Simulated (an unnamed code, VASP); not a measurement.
One calculation of Rb, two programs

```xyz
1
Lattice="-2.9934 2.9934 2.7668 2.9934 -2.9934 2.7668 2.9934 2.9934 -2.7668" Properties=species:S:1:pos:R:3 pbc="T T T"
Rb    0.0000    0.0000    0.0000
```

Alike in both runs: task single point; functional r2SCAN0; k mesh 4 × 4 × 4; occupations gaussian, width 0.1 eV; no spin polarisation.

|  | VASP | unnamed code |
| --- | --- | --- |
| version | VASP 6.6.1 | unnamed code |
| potentials or method | VASP PAW PBE potentials, release 64 (Rb_sv) | unnamed-code PAW earlier set |
| plane-wave cutoff (eV) | 520 | 390 |
| valence electrons in the cell | 9 | 9 |

|  | VASP | unnamed code | unnamed code less VASP |
| --- | --- | --- | --- |
| gap on the k mesh at the Fermi level (eV) | none | none | - |
| pressure (GPa) | 0.0 | 0.0 | +0.02 |
| traceless stress, the component that is largest in VASP (GPa) | -0.25 | -0.25 | -0.002 |

VASP's potentials were made for PBE, not for r2SCAN0. A gap of «none» marks a metal or a gap that the smearing closes.

The k mesh is coarse, so the values compare programs but aren't converged.

Run times:

|  | VASP | unnamed code |
| --- | --- | --- |
| wall time | not given | 16 s |
| run on | 1 core | 1 thread |
| processor | Intel Xeon Platinum 8259CL (Skylake/Cascade Lake) | Intel Xeon 6975P-C (Granite Rapids) |
| launch command | `mpirun -np 1 vasp_std > vasp.out` | `dft run input.yaml --threads 1 --pin off --max-ram 2560MiB --backend cpu --events-out ev --progress --plain --runs-dir out` |

Each run was timed once on a shared host, so it is rough. A time includes anything else that the run computed. The unnamed code was a development build.
